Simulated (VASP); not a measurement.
# GaP (P1) in VASP: single point with r2SCAN

Aim: the single point of GaP with r2SCAN.

All numbers are computed with VASP 6.6.1; they aren't measurements. Logs are shortened: lines on timing, memory, paths and dates and some standing lists are left out, and cuts for length are marked.

**1. The cell of the first run**

The typed cell holds 16 atoms: a = 7.237 Å, b = 7.237 Å, c = 7.237 Å, α = 60.00°, β = 60.00°, γ = 60.00°.

**2. Single point, r2SCAN**

The input, POSCAR:

```
GaP
1.0
    0.0000000000      5.1170706928      5.1170706928
    5.1170706928      0.0000000000      5.1170706928
    5.1170706928      5.1170706928      0.0000000000
Ga P
8 8
Direct
    0.0117777345     -0.0050529886     -0.0046629217
   -0.0141508696     -0.0061441402      0.5010311864
   -0.0010212874      0.4983083395     -0.0135634241
    0.0027038907      0.4997384546      0.4914041941
    0.4946048534     -0.0024699678      0.0177290887
    0.4805815959      0.0092238319      0.4995764478
    0.5153045870      0.4950095772      0.0032243057
    0.5025639969      0.4981200482      0.5122341780
    0.2368074574      0.2419551291      0.2631311117
    0.2375267165      0.2469666878      0.7498839141
    0.2484362786      0.7582623405      0.2406423663
    0.2431755539      0.7410174156      0.7675462654
    0.7766594872      0.2552097828      0.2332788761
    0.7492530845      0.2699886484      0.7530196926
    0.7762281857      0.7394348695      0.2301028402
    0.7491012398      0.7770293277      0.7466979116
```

The input, INCAR.step1:

```
ALGO = Normal ; EDIFF = 1E-4
ENCUT = 520 ; GGA = PE
ISMEAR = -1 ; LASPH = True
LCHARG = False ; LREAL = Auto
LWAVE = True ; NBANDS = 86
NELM = 100 ; PREC = Accurate
SIGMA = 0.146
```

The input, INCAR.step2:

```
ALGO = Normal ; EDIFF = 1E-6
ENCUT = 520 ; ISIF = 2
ISMEAR = -1 ; ISTART = 1
LASPH = True ; LCHARG = False
LMIXTAU = True ; LREAL = Auto
LWAVE = False ; METAGGA = R2SCAN
NBANDS = 86 ; NELM = 100
PREC = Accurate ; SIGMA = 0.146
```

The input, KPOINTS:

```
k-points
0
Gamma
  2 2 2
```

Potentials or basis: VASP PAW PBE potentials, release 64 (Ga_d, P).

On the command line:

```sh
$ cat potpaw_PBE.64/Ga_d/POTCAR potpaw_PBE.64/P/POTCAR > POTCAR
$ cp INCAR.step1 INCAR
$ mpirun -np 1 vasp_std > vasp.out
$ cp INCAR.step2 INCAR
$ mpirun -np 1 vasp_std > vasp.out
```

OUTCAR:

```text
EDIFF = 1E-6
   ENCUT = 520
   ISIF = 2
   ISMEAR = -1
   ISTART = 1
   LASPH = True
   LREAL = Auto
   METAGGA = R2SCAN
   NELM = 100
   PREC = Accurate

 ion  position               nearest neighbor table
   1  0.012  0.995  0.995-  10 2.45  11 2.47  12 2.47  15 2.52  13 2.55  14 2.59
   2  0.986  0.994  0.501-  16 2.33  13 2.46  11 2.54   9 2.56  12 2.68  14 2.71
   3  0.999  0.498  0.986-  13 2.38  15 2.48  10 2.50  12 2.50  16 2.52   9 2.64
   4  0.003  0.500  0.491-  14 2.48   9 2.49  15 2.50  10 2.53  11 2.58  16 2.73
   5  0.495  0.998  0.018-  11 2.49   9 2.51  16 2.52  15 2.54  10 2.69  14 2.70
   6  0.481  0.009  0.500-   9 2.46  10 2.50  12 2.59  16 2.65  15 2.77  13 2.78
[... 8 lines left out ...]
  15  0.776  0.739  0.230-   3 2.48   4 2.50   1 2.52   5 2.54   8 2.64   6 2.77
  16  0.749  0.777  0.747-   2 2.33   3 2.52   5 2.52   7 2.65   6 2.65   4 2.73

  LATTYP: Found a face centered cubic cell.
 ALAT       =    10.2341413856

  Lattice vectors:

 A1 = (   0.0000000000,   5.1170706928,   5.1170706928)
 A2 = (   5.1170706928,   0.0000000000,   5.1170706928)
 A3 = (   5.1170706928,   5.1170706928,   0.0000000000)

Analysis of symmetry for initial positions (statically):
=====================================================================
 Subroutine PRICEL returns:
 Original cell was already a primitive cell.

 Routine SETGRP: Setting up the symmetry group for a
 face centered cubic supercell.

 Subroutine GETGRP returns: Found  1 space group operations
 (whereof  1 operations were pure point group operations)
 out of a pool of 48 trial point group operations.

The static configuration has the point symmetry C_1 .

Analysis of symmetry for dynamics (positions and initial velocities):
=====================================================================
 Subroutine PRICEL returns:
 Original cell was already a primitive cell.

 Routine SETGRP: Setting up the symmetry group for a
 face centered cubic supercell.

 Subroutine GETGRP returns: Found  1 space group operations
 (whereof  1 operations were pure point group operations)
 out of a pool of 48 trial point group operations.

The dynamic configuration has the point symmetry C_1 .

 Subroutine INISYM returns: Found  1 space group operations
 (whereof  1 operations are pure point group operations),
 and found     1 'primitive' translations

----------------------------------------------------------------------------------------
[... 109 lines left out ...]
   NFREE  =      0    steps in history (QN), initial steepest desc. (CG)
   ISIF   =      2    stress and relaxation
   ISYM   =      2    0-nonsym 1-usesym 2-fastsym
   POTIM  = 0.5000    time-step for ionic-motion
   TEBEG  =    0.0;   TEEND  =   0.0 temperature during run
   PSTRESS=    0.0 pullay stress
   NELECT =     144.0000    total number of electrons
   NUPDOWN=      -1.0000    fix difference up-down
   EMIN   =  10.00;   EMAX   =-10.00  energy-range for DOS
   EFERMI =   0.00;   METHOD = LEGACY
   ISMEAR =    -1;   SIGMA  =   0.15  broadening in eV -4-tet -1-fermi 0-gaus
   EFERMI_NEDOS =   21; number of points for ismear=-14 and -15
   IALGO  =     38    algorithm
   IMIX   =      4    mixing-type and parameters
     AMIX     =   0.40;   BMIX     =  1.00
     AMIX_MAG =   1.60;   BMIX_MAG =  1.00
  volume/ion in A,a.u.               =      16.75       113.02
  Fermi-wavevector in a.u.,A,eV,Ry     =   1.330958  2.515145 24.102018  1.771448
  Thomas-Fermi vector in A             =   2.460005
   LORBIT       =      0    0 simple, 1 ext, 2 COOP (PROOUT), +10 PAW based schemes
   METAGGA = R2SCAN    functional components
   LHFCALC =     F    Hartree Fock is set to
   AEXX    =    0.0000 exact exchange contribution
   IVDW    =     0    specifies the selected vdW correction
   LEPSILON=     F    determine dielectric tensor
   LRPA    =     F    only Hartree local field effects (RPA)
 non-spin polarized calculation
  energy-cutoff  :      520.00
  volume of cell :      267.97
 maximum number of plane-waves:      7239
 NGX is ok and might be reduce to    54
   NGX = 27   NGY = 27   NGZ = 27

 number of electron     143.9999999 magnetization

 Free energy of the ion-electron system (eV)
  ---------------------------------------------------
  ext. energy  EPLUGINS =         0.00000000
  ---------------------------------------------------
  free energy    TOTEN  =      -161.11810555 eV

  energy without entropy =     -160.21878647  energy(sigma->0) =     -160.66844601

 E-fermi :   6.7819     XC(G=0): -11.8560

 val. band max:        6.7726480777   @ k =   0.5000   0.5000   0.5000
 cond. band min:       6.7866861262   @ k =   0.0000   0.0000   0.0000
 fundamental gap:      0.0140380485
 Fermi energy:         6.7818938383

 k-point     1 :       0.0000    0.0000    0.0000
  band No.  band energies     occupation
      1      -8.9809      2.00000
      2      -8.9563      2.00000
      3      -8.9466      2.00000
      4      -8.7987      2.00000
      5      -8.7820      2.00000
      6      -8.7669      2.00000
[... 685 lines left out ...]
     83      11.1545      0.00000
     84      11.2515      0.00000
 [bands above 84 left out]

------------------------ aborting loop because EDIFF is reached ----------------------------------------

  FORCE on cell =-STRESS in cart. coord.  units (eV):
  Direction    XX          YY          ZZ          XY          YZ          ZX
  --------------------------------------------------------------------------------------
  -------------------------------------------------------------------------------------
  Total        4.7856828      4.8133063      5.2163935     -0.2764686     -0.1365007     -0.0101369
  in kB       28.6127925     28.7779490     31.1879394     -1.6529594     -0.8161149     -0.0606067
  external PRESSURE =      29.5262269 kB  Pullay stress =       0.0000000 kB

 VOLUME and BASIS-vectors are now :
 -----------------------------------------------------------------------------
  energy-cutoff  :      520.00
  volume of cell :      267.97
      direct lattice vectors                 reciprocal lattice vectors
     0.000000000  5.117070693  5.117070693    -0.097712154  0.097712154  0.097712154
     5.117070693  0.000000000  5.117070693     0.097712154 -0.097712154  0.097712154
     5.117070693  5.117070693  0.000000000     0.097712154  0.097712154 -0.097712154

 POSITION                                       TOTAL-FORCE (eV/Angst)
 -----------------------------------------------------------------------------------
     10.18442      5.15348      5.15148         0.073863     -0.134109     -0.238489
      7.64944      7.60847     10.13029         0.004032      0.185517      0.752533
      7.59754     10.15951      7.66172         0.104320      0.055713      0.298742
      5.07175      2.52839      2.57103         0.041260      0.004783      0.048352
      5.19515      2.62165      7.63536        -0.147022     -0.104015      0.067245
      2.60357      5.01554      2.50637        -0.080445      0.300669     -0.049163
[... 8 lines left out ...]
      4.96119      5.14947      7.75575         0.218882      0.005317     -0.023629
      7.79702      7.65411      7.80932         0.305005     -0.495457     -0.126528
 -----------------------------------------------------------------------------------
    total drift:                               -0.006478     -0.042274     -0.001529

  FREE ENERGIE OF THE ION-ELECTRON SYSTEM (eV)
  ---------------------------------------------------
  free  energy   TOTEN  =      -161.1181055519 eV

  energy  without entropy=     -160.2187864686  energy(sigma->0) =     -160.66844601
```

OUTCAR.step1:

```text
EDIFF = 1E-4
   ENCUT = 520
   GGA = PE
   ISMEAR = -1
   LASPH = True
   LREAL = Auto
   NELM = 100
[... 943 lines left out ...]
      5.19515      2.62165      7.63536        -0.119542     -0.130553      0.130498
      2.60357      5.01554      2.50637        -0.149978      0.328944      0.012159
[... 8 lines left out ...]
      4.96119      5.14947      7.75575         0.142808      0.021250     -0.000611
      7.79702      7.65411      7.80932         0.249259     -0.422489     -0.223374
 -----------------------------------------------------------------------------------
    total drift:                               -0.002161     -0.003759      0.002133

  FREE ENERGIE OF THE ION-ELECTRON SYSTEM (eV)
  ---------------------------------------------------
  free  energy   TOTEN  =       -63.8125872874 eV

  energy  without entropy=      -62.7722080830  energy(sigma->0) =      -63.29239769
```

OSZICAR.step1:

```text
N       E                     dE             d eps       ncg     rms          rms(c)
DAV:   1     0.163536341361E+04    0.16354E+04   -0.60551E+04  1558   0.266E+03
DAV:   2     0.305898408212E+03   -0.13295E+04   -0.12754E+04  1376   0.760E+02
DAV:   3    -0.323223096078E+02   -0.33822E+03   -0.31965E+03  1706   0.237E+02
DAV:   4    -0.632022346526E+02   -0.30880E+02   -0.29385E+02  1576   0.691E+01
DAV:   5    -0.656081120731E+02   -0.24059E+01   -0.23801E+01  2012   0.195E+01    0.113E+01
DAV:   6    -0.637861201085E+02    0.18220E+01   -0.48105E+00  2024   0.191E+01    0.647E+00
DAV:   7    -0.638028732575E+02   -0.16753E-01   -0.12046E+00  1632   0.754E+00    0.339E+00
DAV:   8    -0.638067750030E+02   -0.39017E-02   -0.22467E-01  1720   0.657E+00    0.583E-01
DAV:   9    -0.638102656392E+02   -0.34906E-02   -0.65137E-02  1608   0.305E+00    0.212E-01
DAV:  10    -0.638119288257E+02   -0.16632E-02   -0.26466E-02  1992   0.148E+00    0.145E-01
DAV:  11    -0.638123518479E+02   -0.42302E-03   -0.52589E-03  1544   0.915E-01    0.855E-02
DAV:  12    -0.638125154062E+02   -0.16356E-03   -0.14279E-03  1536   0.543E-01    0.202E-02
DAV:  13    -0.638125872874E+02   -0.71881E-04   -0.72144E-04  1272   0.221E-01
   1 F= -.63812587E+02 E0= -.63292398E+02  d E =-.104038E+01
```

Wall time 9.4 min (1 thread of Intel Xeon 6975P-C (Granite Rapids), shared host); peak memory 0.47 GiB.

Results:

```
Free energy            : -161.1181 eV
Pressure               : 3.0 GPa
Largest force          : 0.775 eV/Å
Band gap on the k mesh : zero (band 72 reaches 6.82 eV, above the bottom of band 73 at 6.73 eV)
```

Forces in eV/Å, atoms in the order of the input:
```
Ga   0.074 -0.134 -0.238
Ga   0.004  0.186  0.753
Ga   0.104  0.056  0.299
Ga   0.041  0.005  0.048
Ga  -0.147 -0.104  0.067
Ga  -0.080  0.301 -0.049
Ga   0.218 -0.201 -0.078
Ga  -0.135 -0.070  0.097
P   -0.416  0.486 -0.395
P    0.021 -0.244  0.372
P   -0.345  0.395 -0.206
P   -0.411  0.163 -0.133
P    0.161 -0.284 -0.273
P    0.386 -0.064 -0.114
P    0.219  0.005 -0.024
P    0.305 -0.495 -0.127
```

Stress tensor (GPa, compression positive):
```
 2.86 -0.17 -0.01
-0.17  2.88 -0.08
-0.01 -0.08  3.12
```

Levels at points of the mesh, in eV from the Fermi level:
```
           k point  band 69  band 70  band 71  band 72  band 73  band 74  band 75  band 76
(0.00, 0.00, 0.00)    -0.05    -0.04     0.00     0.04     0.05     0.09     0.14     1.97
(0.50, 0.00, 0.00)    -0.55    -0.39    -0.23    -0.18     0.06     0.17     0.19     0.36
(0.00, 0.50, 0.00)    -0.56    -0.37    -0.35    -0.25    -0.05     0.14     0.32     0.38
(0.00, 0.00, 0.50)    -0.64    -0.35    -0.26    -0.08    -0.02     0.08     0.26     0.42
(0.50, 0.50, 0.50)    -0.49    -0.41    -0.31    -0.14    -0.01     0.11     0.22     0.42
(0.50, 0.50, 0.00)    -0.47    -0.44    -0.39    -0.25     0.47     0.59     2.03     2.09
(0.00, 0.50, 0.50)    -0.53    -0.49    -0.26    -0.24     0.42     0.52     2.02     2.07
(0.50, 0.00, 0.50)    -0.57    -0.51    -0.25    -0.17     0.43     0.51     2.04     2.11
```

Caveat: the k points lie up to 0.53 Å⁻¹ apart; the PAW data sets were made with another functional, which shifts forces and pressure a little.
